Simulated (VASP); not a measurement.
# Zn9Cd7O16 (P1) in VASP: single point with PBEsol

Aim: the single point of Zn9Cd7O16 with PBEsol.

All numbers are computed with VASP 6.6.1; they aren't measurements. Logs are shortened: lines on timing, memory, paths and dates and some standing lists are left out, and cuts for length are marked.

### Step 1. The cell of the first run

The typed cell holds 32 atoms: a = 6.689 Å, b = 11.586 Å, c = 5.406 Å, α = 90.00°, β = 90.00°, γ = 90.00°.

### Step 2. Single point, PBEsol, collinear spin

INCAR reads:

```
PREC = Accurate
ENCUT = 600
EDIFF = 1E-6
ISMEAR = -1
SIGMA = 0.05
LREAL = Auto
LASPH = T
NELM = 200
ALGO = Normal
ISIF = 2
LWAVE = F
LCHARG = T
ISPIN = 2
MAGMOM = 0.031 0.031 0.031 0.031 0.031 0.031 0.031 0.031 0.031 0.031 0.031 0.031 0.031 0.031 0.031 0.031 0.031 0.031 0.031 0.031 0.031 0.031 0.031 0.031 0.031 0.031 0.031 0.031 0.031 0.031 0.031 0.031
LORBIT = 11
GGA = PS
LELF = T
LVHAR = T
NBANDS = 170
ISYM = 0
GGA_COMPAT = F
```

KPOINTS reads:

```
Automatic mesh
0
Gamma
  1 1 1
  0.25 0.25 0.25
```

POSCAR reads:

```
Zn9Cd7O16
1.0
    6.6891720000      0.0000000000      0.0000000000
    0.0000000000     11.5859860000      0.0000000000
    0.0000000000      0.0000000000      5.4061930000
Cd Zn O
7 9 16
Direct
    0.2449580000      0.0797660000      0.5220440000
    0.9952480000      0.3231510000      0.4965450000
    0.2440680000      0.5769540000      0.5287020000
    0.7500260000      0.5981850000      0.4971170000
    0.4986180000      0.8327080000      0.5082200000
    0.7434630000      0.4197580000      0.0023990000
    0.7460480000      0.9061500000      0.0105220000
    0.7469480000      0.0820240000      0.5004260000
    0.5125380000      0.3321670000      0.4775300000
    0.9899050000      0.8311870000      0.4851200000
    0.0015960000      0.1758940000      0.9903250000
    0.4982720000      0.1646310000      0.0068260000
    0.2628190000      0.4133940000      0.0183360000
    0.0109380000      0.6654190000      0.0273250000
    0.5071970000      0.6644310000      0.9982200000
    0.2238570000      0.9104970000      0.9864220000
    0.0168060000      0.1638680000      0.3896810000
    0.5159480000      0.1510690000      0.3828080000
    0.2532200000      0.4165080000      0.3752870000
    0.0100560000      0.6674310000      0.3799330000
    0.7455100000      0.4063660000      0.3739370000
    0.5032640000      0.6633750000      0.3980380000
    0.2391850000      0.9333350000      0.3749420000
    0.7533640000      0.9123290000      0.4030020000
    0.2579990000      0.0836730000      0.8706680000
    0.0160830000      0.3393540000      0.8947680000
    0.7482320000      0.0904450000      0.8808690000
    0.5147060000      0.3331030000      0.8663550000
    0.2699600000      0.5850320000      0.8632970000
    0.0105110000      0.8383010000      0.8579120000
    0.7468300000      0.5808210000      0.8928660000
    0.4884830000      0.8349200000      0.8832690000
```

Potentials or basis: VASP PAW PBE potentials, release 64 (Cd, Zn, O).

Launch:

```console
$ cat potpaw_PBE.64/Cd/POTCAR potpaw_PBE.64/Zn/POTCAR potpaw_PBE.64/O/POTCAR > POTCAR
$ mpirun -np 1 vasp_std > vasp.out
```

OUTCAR:

```text
PREC = Accurate
   ENCUT = 600
   EDIFF = 1E-6
   ISMEAR = -1
   LREAL = Auto
   LASPH = T
   NELM = 200
   ISIF = 2
   ISPIN = 2
   LORBIT = 11
   GGA = PS
   ISYM = 0

 ion  position               nearest neighbor table
   1  0.245  0.080  0.522-  23 1.87  25 1.89  17 1.95  18 2.13  16 3.19  11 3.21  12 3.27   2 3.28
                             5 3.33   8 3.33  10 3.35   8 3.36  12 3.41
   2  0.995  0.323  0.497-  17 1.94  21 2.04  19 2.14  26 2.17  11 3.17  11 3.23   9 3.23   8 3.25
                             1 3.28  13 3.31   6 3.35   3 3.38   6 3.40   4 3.58
   3  0.244  0.577  0.529-  29 1.82  19 2.04  20 2.05  22 2.12  15 3.25  13 3.26  14 3.28  14 3.29
                             4 3.32  13 3.35   9 3.37   2 3.38   4 3.40  10 3.41   5 3.42
   4  0.750  0.598  0.497-  22 1.89  20 2.02  31 2.15  21 2.32  10 3.14  14 3.18   5 3.20  15 3.24
                            15 3.25   3 3.32   6 3.38   3 3.40   6 3.43   2 3.58
   5  0.499  0.833  0.508-  24 2.02  32 2.03  22 2.05  23 2.21   4 3.20   7 3.27  10 3.29  15 3.29
                             7 3.29  16 3.30   1 3.33   8 3.33  15 3.38  10 3.41   3 3.42
   6  0.743  0.420  0.002-  31 1.96  28 1.97  21 2.01  26 2.13   9 3.16  13 3.22  15 3.25  11 3.31
                             2 3.35  14 3.36  12 3.38   4 3.38   9 3.39   2 3.40   4 3.43
   7  0.746  0.906  0.011-  32 2.03  30 2.10  24 2.12  27 2.25  10 3.16  16 3.20  15 3.22   5 3.27
                             5 3.29  14 3.31   8 3.34  10 3.39
   8  0.747  0.082  0.500-  18 1.85  24 2.04  27 2.06  17 2.13   2 3.25   5 3.33   1 3.33   7 3.34
                             1 3.36
   9  0.513  0.332  0.478-  21 1.87  19 2.07  28 2.10  18 2.16   6 3.16   2 3.23   3 3.37   6 3.39

  10  0.990  0.831  0.485-  24 1.89  20 1.99  30 2.02  23 2.13   4 3.14   7 3.16   5 3.29   1 3.35
                             7 3.39   5 3.41   3 3.41
  11  0.002  0.176  0.990-  26 1.97  27 2.05  25 2.12  17 2.17   2 3.17   1 3.21   2 3.23   6 3.31

  12  0.498  0.165  0.007-  27 2.00  25 2.00  18 2.04  28 2.10   1 3.27   6 3.38   1 3.41
  13  0.263  0.413  0.018-  19 1.93  26 1.98  28 2.09  29 2.16   6 3.22   3 3.26   2 3.31   3 3.35

  14  0.011  0.665  0.027-  20 1.91  31 2.15  29 2.16  30 2.20   4 3.18   3 3.28   3 3.29   7 3.31
                             6 3.36
  15  0.507  0.664  0.998-  31 1.96  29 1.97  32 2.07  22 2.16   7 3.22   4 3.24   6 3.25   4 3.25
                             3 3.25   5 3.29   5 3.38
  16  0.224  0.910  0.986-  30 1.79  32 2.05  25 2.11  23 2.12   1 3.19   7 3.20   5 3.30
  17  0.017  0.164  0.390-   2 1.94   1 1.95   8 2.13  11 2.17
  18  0.516  0.151  0.383-   8 1.85  12 2.04   1 2.13   9 2.16
  19  0.253  0.417  0.375-  13 1.93   3 2.04   9 2.07   2 2.14
  20  0.010  0.667  0.380-  14 1.91  10 1.99   4 2.02   3 2.05
  21  0.746  0.406  0.374-   9 1.87   6 2.01   2 2.04   4 2.32
  22  0.503  0.663  0.398-   4 1.89   5 2.05   3 2.12  15 2.16
[... 8 lines left out ...]
  31  0.747  0.581  0.893-  15 1.96   6 1.96  14 2.15   4 2.15
  32  0.488  0.835  0.883-   5 2.03   7 2.03  16 2.05  15 2.07

IMPORTANT INFORMATION: All symmetrisations will be switched off!
NOSYMM: (Re-)initialisation of all symmetry stuff for point group C_1.

----------------------------------------------------------------------------------------

                                     Primitive cell

  volume of cell :     418.9835

  direct lattice vectors                    reciprocal lattice vectors
     6.689172000  0.000000000  0.000000000     0.149495334  0.000000000  0.000000000
     0.000000000 11.585986000  0.000000000     0.000000000  0.086311169  0.000000000
     0.000000000  0.000000000  5.406193000     0.000000000  0.000000000  0.184973049

  length of vectors
     6.689172000 11.585986000  5.406193000     0.149495334  0.086311169  0.184973049

  position of ions in fractional coordinates (direct lattice)
     0.244958000  0.079766000  0.522044000
     0.995248000  0.323151000  0.496545000
     0.244068000  0.576954000  0.528702000
     0.750026000  0.598185000  0.497117000
     0.498618000  0.832708000  0.508220000
     0.743463000  0.419758000  0.002399000
[... 24 lines left out ...]
     0.746830000  0.580821000  0.892866000
     0.488483000  0.834920000  0.883269000

  ion indices of the primitive-cell ions
   primitive index   ion index
                 1           1
                 2           2
                 3           3
                 4           4
                 5           5
                 6           6
[... 64 lines left out ...]
   ions per type =               7   9  16
   NGX,Y,Z   is equivalent  to a cutoff of  13.42, 13.77, 14.76 a.u.
   NGXF,Y,Z  is equivalent  to a cutoff of  26.84, 27.55, 29.52 a.u.
 SYSTEM =  unknown system
   PREC   = accura    normal or accurate (medium, high low for compatibility)
   ISTART =      0    job   : 0-new  1-cont  2-samecut
   ICHARG =      2    charge: 1-file 2-atom 10-const
   ISPIN  =      2    spin polarized calculation?
   LNONCOLLINEAR =      F non collinear calculations
   LSORBIT =      F    spin-orbit coupling
   LASPH  =      T    aspherical Exc in radial PAW
   ENCUT  =  600.0 eV  44.10 Ry    6.64 a.u.  13.36 23.14 10.80*2*pi/ulx,y,z
   NELM   =    200;   NELMIN=  2; NELMDL= -5     # of ELM steps
   EDIFF  = 0.1E-05   stopping-criterion for ELM
   LREAL  =      T    real-space projection
   EDIFFG = 0.1E-04   stopping-criterion for IOM
   NSW    =      0    number of steps for IOM
   IBRION =     -1    ionic relax: 0-MD 1-quasi-New 2-CG
   NFREE  =      0    steps in history (QN), initial steepest desc. (CG)
   ISIF   =      2    stress and relaxation
   ISYM   =      0    0-nonsym 1-usesym 2-fastsym
   POTIM  = 0.5000    time-step for ionic-motion
   TEBEG  =    0.0;   TEEND  =   0.0 temperature during run
   PSTRESS=    0.0 pullay stress
   NELECT =     288.0000    total number of electrons
   NUPDOWN=      -1.0000    fix difference up-down
   EMIN   =  10.00;   EMAX   =-10.00  energy-range for DOS
   EFERMI =   0.00;   METHOD = LEGACY
   ISMEAR =    -1;   SIGMA  =   0.05  broadening in eV -4-tet -1-fermi 0-gaus
   EFERMI_NEDOS =   21; number of points for ismear=-14 and -15
   IALGO  =     38    algorithm
   IMIX   =      4    mixing-type and parameters
     AMIX     =   0.40;   BMIX     =  1.00
     AMIX_MAG =   1.60;   BMIX_MAG =  1.00
  volume/ion in A,a.u.               =      13.09        88.36
  Fermi-wavevector in a.u.,A,eV,Ry     =   1.444797  2.730270 28.401305  2.087437
  Thomas-Fermi vector in A             =   2.563051
   LORBIT       =     11    0 simple, 1 ext, 2 COOP (PROOUT), +10 PAW based schemes
   GGA     = PS    functional components
   LHFCALC =     F    Hartree Fock is set to
   AEXX    =    0.0000 exact exchange contribution
   IVDW    =     0    specifies the selected vdW correction
   LEPSILON=     F    determine dielectric tensor
   LRPA    =     F    only Hartree local field effects (RPA)
 spin polarized calculation
  energy-cutoff  :      600.00
  volume of cell :      418.98
 maximum number of plane-waves:     13979
 NGX is ok and might be reduce to    54

 number of electron     288.0000016 magnetization       0.0000147

 number of electron     288.0000016 magnetization      -0.0001109

 Free energy of the ion-electron system (eV)
  ---------------------------------------------------
  ext. energy  EPLUGINS =         0.00000000
  ---------------------------------------------------
  free energy    TOTEN  =      -137.72493798 eV

  energy without entropy =     -137.72493779  energy(sigma->0) =     -137.72493789

 E-fermi :   2.0837     XC(G=0): -11.1013

 val. band max:        1.2741222134   @ k =   0.2500   0.2500   0.2500
 cond. band min:       2.9087471953   @ k =  -0.2500  -0.2500   0.2500
 fundamental gap:      1.6346249819
 Fermi energy:         2.0837328308

 spin component 1

 k-point     1 :       0.2500    0.2500    0.2500
  band No.  band energies     occupation
      1     -17.2462      1.00000
      2     -16.8686      1.00000
      3     -16.7198      1.00000
      4     -16.6263      1.00000
      5     -16.5715      1.00000
      6     -16.5161      1.00000
[... 625 lines left out ...]
    155       7.0253      0.00000
    156       7.1636      0.00000
 Fermi energy:         2.0837328308

 spin component 2

 k-point     1 :       0.2500    0.2500    0.2500
  band No.  band energies     occupation
      1     -17.2462      1.00000
      2     -16.8686      1.00000
      3     -16.7198      1.00000
      4     -16.6263      1.00000
      5     -16.5715      1.00000
      6     -16.5161      1.00000
[... 625 lines left out ...]
    155       7.0253      0.00000
    156       7.1636      0.00000
 [bands above 156 left out]

------------------------ aborting loop because EDIFF is reached ----------------------------------------

  FORCE on cell =-STRESS in cart. coord.  units (eV):
  Direction    XX          YY          ZZ          XY          YZ          ZX
  --------------------------------------------------------------------------------------
  -------------------------------------------------------------------------------------
  Total       34.5339214     30.1309879     40.6270188     -1.4699578      4.0739291      7.9654259
  in kB      132.0564355    115.2197809    155.3562140     -5.6210641     15.5785537     30.4594933
  external PRESSURE =     134.2108102 kB  Pullay stress =       0.0000000 kB

 VOLUME and BASIS-vectors are now :
 -----------------------------------------------------------------------------
  energy-cutoff  :      600.00
  volume of cell :      418.98
      direct lattice vectors                 reciprocal lattice vectors
     6.689172000  0.000000000  0.000000000     0.149495334  0.000000000  0.000000000
     0.000000000 11.585986000  0.000000000     0.000000000  0.086311169  0.000000000
     0.000000000  0.000000000  5.406193000     0.000000000  0.000000000  0.184973049

 POSITION                                       TOTAL-FORCE (eV/Angst)
 -----------------------------------------------------------------------------------
      1.63857      0.92417      2.82227         1.816912      2.504416     -1.234188
      6.65739      3.74402      2.68442         0.484511      1.943378      1.211941
      1.63261      6.68458      2.85827         0.050866     -0.328910     -5.309811
      5.01705      6.93056      2.68751         1.947278     -3.004113      1.217215
      3.33534      9.64774      2.74754        -2.079491      0.683651     -1.020867
      4.97315      4.86331      0.01297         1.398014     -1.263015     -0.108424
[... 24 lines left out ...]
      4.99567      6.72938      4.82701         1.015429      4.089846      0.149386
      3.26755      9.67337      4.77512        -1.825803     -1.317326      2.004489
 -----------------------------------------------------------------------------------
    total drift:                                0.011375     -0.010437      0.009380

  FREE ENERGIE OF THE ION-ELECTRON SYSTEM (eV)
  ---------------------------------------------------
  free  energy   TOTEN  =      -137.7249379810 eV

  energy  without entropy=     -137.7249377891  energy(sigma->0) =     -137.72493789

 total charge

# of ion       s       p       d       tot
------------------------------------------
    1        0.464   0.573   9.725  10.762
    2        0.415   0.431   9.674  10.519
    3        0.447   0.510   9.705  10.662
    4        0.428   0.433   9.671  10.532
    5        0.407   0.422   9.672  10.500
    6        0.427   0.483   9.692  10.603
[... 24 lines left out ...]
   31        1.551   3.428   0.000   4.979
   32        1.550   3.429   0.000   4.979
--------------------------------------------------
tot         31.897  62.091 156.699 250.687

 magnetization (x)

# of ion       s       p       d       tot
------------------------------------------
    1        0.000  -0.000   0.000   0.000
    2       -0.000  -0.000   0.000  -0.000
    3       -0.000  -0.000  -0.000  -0.000
    4       -0.000  -0.000  -0.000  -0.000
    5       -0.000  -0.000   0.000  -0.000
    6       -0.000  -0.000   0.000  -0.000
[... 24 lines left out ...]
   31        0.000   0.000   0.000   0.000
   32        0.000   0.000   0.000   0.000
--------------------------------------------------
tot          0.000   0.000  -0.000   0.000
```

Wall time 13 min (1 thread of Intel Xeon 6975P-C (Granite Rapids), shared host); peak memory 0.99 GiB.

Results:

```
Free energy                                           : -137.7249 eV
Pressure                                              : 13.4 GPa
Largest force                                         : 8.503 eV/Å
Band gap on the k mesh                                : 1.63 eV (least direct gap 1.65 eV)
Net moment                                            : 0.00 μB per cell
Valence electrons inside the program's atomic spheres : Cd 10.76, 10.52, 10.66, 10.53, 10.50, 10.60, 10.41; Zn 10.82, 10.78, 10.84, 10.71, 10.75, 10.70, 10.77, 10.85 (each value once); O 5.00, 4.96, 4.98, 5.01, 5.02, 4.97, 4.92, 4.95 (each value once)
```

Forces on the atoms (eV/Å):
```
Cd   1.817  2.504 -1.234
Cd   0.485  1.943  1.212
Cd   0.051 -0.329 -5.310
Cd   1.947 -3.004  1.217
Cd  -2.079  0.684 -1.021
Cd   1.398 -1.263 -0.108
Cd   0.531  1.580 -0.034
Zn   1.239 -0.119  0.546
Zn  -1.054 -0.900  0.850
Zn   1.365  0.551  0.301
Zn   0.026 -0.779  0.492
Zn   0.137  0.075 -0.049
Zn   0.270 -0.134 -0.774
Zn   0.111 -0.025 -1.397
Zn  -0.353  0.475  0.544
Zn   2.170  1.614  1.417
O   -3.602 -1.660 -3.201
O    0.289  2.148 -1.276
O    1.474 -1.602 -1.091
O    0.321  2.097 -1.515
O   -0.917  1.292  1.822
O   -3.008  0.833 -3.410
O   -0.965 -6.320 -3.211
O    1.666  1.485  0.085
O   -0.202  0.208  6.097
O    1.223 -0.578  0.493
O    0.601  0.381 -0.255
O   -3.331 -1.852 -1.102
O   -0.188  0.317  8.495
O   -0.613 -2.394 -0.737
O    1.015  4.090  0.149
O   -1.826 -1.317  2.004
```

Stress tensor (GPa, compression positive):
```
13.21 -0.56  3.05
-0.56 11.52  1.56
 3.05  1.56 15.54
```

Caveat: the k points lie up to 0.58 Å⁻¹ apart; the PAW data sets were made with another functional, which shifts forces and pressure a little; a shifted mesh leaves out Γ, where band edges can lie. A k mesh can miss the band edges.
